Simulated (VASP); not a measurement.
Runs of VASP 6.6.1 on Ca. The structure is that of space group P6/mmm (No. 191), or close to it. The cells are those of the table. This isn't the form of Ca at room conditions, which is fcc.

```csv
cell,k mesh,gap on the mesh (eV),pressure (GPa)
"a = 6.070, b = 6.070, c = 3.607 Å, angles 90.0, 90.0, 120.0°, 3 atoms",7 × 7 × 10,none,2.8
"a = 6.161, b = 6.161, c = 3.661 Å, angles 90.0, 90.0, 120.0°, 3 atoms",7 × 7 × 10,none,(a)
"a = 6.249, b = 6.249, c = 3.714 Å, angles 90.0, 90.0, 120.0°, 3 atoms",7 × 7 × 10,none,0.8
"a = 6.334, b = 6.334, c = 3.764 Å, angles 90.0, 90.0, 120.0°, 3 atoms",7 × 7 × 10,none,0.1
"a = 6.334, b = 6.334, c = 3.764 Å, angles 90.0, 90.0, 120.0°, 3 atoms",6 × 6 × 8,none,0.1
```

Alike in all rows: task single point; level r2SCAN; potentials or basis VASP PAW PBE potentials, release 64 (Ca_sv); no spin polarisation; cutoff (eV) 550; smearing fermi-dirac 0.1 eV.

Question: Fill in the values left out.

Answer: (a) 1.7.

Caveats: the PAW data sets were made with another functional, which shifts forces and pressure a little.

A gap of «none» marks levels without a gap at the run's occupations.

Cost: 5 timed runs behind this (r2SCAN single point; inputs of 3 atoms) took 10 to 18 min of wall time each (median 12 min), on one MPI rank of virtual AMD Turin. Launch command: `mpirun -np 1 vasp_std > vasp.out`. The hosts were shared, so the times are rough.
